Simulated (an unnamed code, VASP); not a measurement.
**Two plane-wave programs on SrO**

```
Sr O
1.0
     3.62207    0.00000    0.00000
     0.00000    3.62207    0.00000
     0.00000    0.00000   25.24477
Sr O
5 5
Direct
  0.50000 0.50000 0.29709
  0.00000 0.00000 0.39855
  0.50000 0.50000 0.50000
  0.00000 0.00000 0.60145
  0.50000 0.50000 0.70291
  0.00000 0.00000 0.29709
  0.50000 0.50000 0.39855
  0.00000 0.00000 0.50000
  0.50000 0.50000 0.60145
  0.00000 0.00000 0.70291
```

Alike in both runs: task relaxation of the atoms; functional PBEsol; k mesh 7 × 7 × 1; occupations gaussian, width 0.05 eV; no spin polarisation.

```csv
,VASP,unnamed code
version,VASP 6.6.1,unnamed code
potentials or method,"VASP PAW PBE potentials, release 64 (Sr_sv, O)","scalar-relativistic, plane waves, PAW"
plane-wave cutoff (eV),520,420
valence electrons in the cell,80,80
```

|  | VASP | unnamed code | unnamed code less VASP |
| --- | --- | --- | --- |
| gap on the k mesh at the Fermi level, each at its own relaxed structure (eV) | 2.58 | 2.62 | +0.037 |

VASP's potentials were made for PBE, not for PBEsol.
